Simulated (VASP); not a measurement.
A run of VASP 6.6.1 is set up as follows.

INCAR

```
  PREC = Accurate
  ENCUT = 500
  EDIFF = 1E-6
  ISMEAR = 0
  SIGMA = 0.1
  LREAL = False
  LASPH = True
  NELM = 120
  ALGO = Normal
  ISIF = 2
  LWAVE = False
  LCHARG = True
  GGA = PE
  LELF = True
  LVHAR = True
  NBANDS = 35
  GGA_COMPAT = False
```

Contents of KPOINTS:

```
Automatic mesh
0
Gamma
  4 4 4
```

Contents of POSCAR:

```
Ca2Se
1.0
    6.1385267100      0.0000000000      0.0000000000
    0.0000000000      6.1385267100      0.0000000000
    0.0000000000      0.0000000000      4.0709638400
Ca Se
4 2
Direct
    0.3036899900      0.3036899900      0.0000000000
    0.1963100100      0.8036899900      0.5000000000
    0.6963100100      0.6963100100      0.0000000000
    0.8036899900      0.1963100100      0.5000000000
    0.0000000000      0.0000000000      0.0000000000
    0.5000000000      0.5000000000      0.5000000000
```

Potentials or basis: VASP PAW PBE potentials, release 64 (Ca_sv, Se).

Command:

```console
$ cat potpaw_PBE.64/Ca_sv/POTCAR potpaw_PBE.64/Se/POTCAR > POTCAR
$ mpirun -np 1 vasp_std > vasp.out
```

Task: What does it give for the pressure?

Result: 16.6 GPa.

Task: Predict the largest force.

Result: 0.675 eV/Å.

Task: Estimate the band gap on the k mesh.

Result: Zero (bands 26 and 27 overlap by 0.58 eV).

Stress tensor (GPa, compression positive):
```
17.31  0.00  0.00
 0.00 17.31  0.00
 0.00  0.00 15.25
```

Caveat: the k points lie up to 0.39 Å⁻¹ apart, too coarse for converged energies and pressures of a metal; semilocal functionals underestimate gaps, and a narrow one can read as zero.

The PBE single point behind this (6 atoms in its input) needed 99 s of wall time on one MPI rank of Intel Xeon (Emerald Rapids). The host was shared with other jobs.
